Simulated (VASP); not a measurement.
A run of VASP 6.6.1 is set up as follows.

The input INCAR:

```
  PREC = Accurate
  ENCUT = 500
  EDIFF = 1E-6
  ISMEAR = 0
  SIGMA = 0.2
  LREAL = False
  LASPH = True
  NELM = 200
  ALGO = Normal
  ISIF = 2
  LWAVE = False
  LCHARG = False
  GGA = PE
  NBANDS = 19
  GGA_COMPAT = False
  LMAXMIX = 6
```

The input KPOINTS:

```
Automatic mesh
0
Gamma
  5 5 5
```

The input POSCAR:

```
DyAgH2
1.0
    3.9415472491      0.0000000000      0.0000000000
    0.0000000000      3.9415472491      0.0000000000
    0.0000000000      0.0000000000      3.2339616981
Dy Ag H
1 1 2
Direct
    0.0000000000      0.0000000000      0.0000000000
    0.5000000000      0.5000000000      0.5000000000
    0.0000000000      0.5000000000      0.5000000000
    0.5000000000      0.0000000000      0.5000000000
```

Potentials or basis: VASP PAW PBE potentials, release 64 (Dy_3, Ag, H), 4f in core.

Run with:

```sh
$ cat potpaw_PBE.64/Dy_3/POTCAR potpaw_PBE.64/Ag/POTCAR potpaw_PBE.64/H/POTCAR > POTCAR
$ mpirun -np 1 vasp_std > vasp.out
```

Q: What does it give for the band gap on the k mesh?

A: Zero (bands 11 and 12 overlap by 1.13 eV).

Q: What does it give for the pressure?

A: 0.2 GPa.

Stress tensor (GPa, compression positive):
```
0.17 0.00 0.00
0.00 0.17 0.00
0.00 0.00 0.27
```

Caveat: the k points lie up to 0.39 Å⁻¹ apart, too coarse for converged energies and pressures of a metal; spin-orbit coupling is left out, which moves the levels of the heavy elements; the 4f electrons are frozen in the core, so they carry no moment and show no levels. Spin polarisation is off, so any magnetic state and its effect on volume and gap are missing.

Run time: the PBE single point behind this (4 atoms in its input) took 25 s (wall time) on one MPI rank of Intel Xeon 8259CL. The host was shared, so the time is rough.
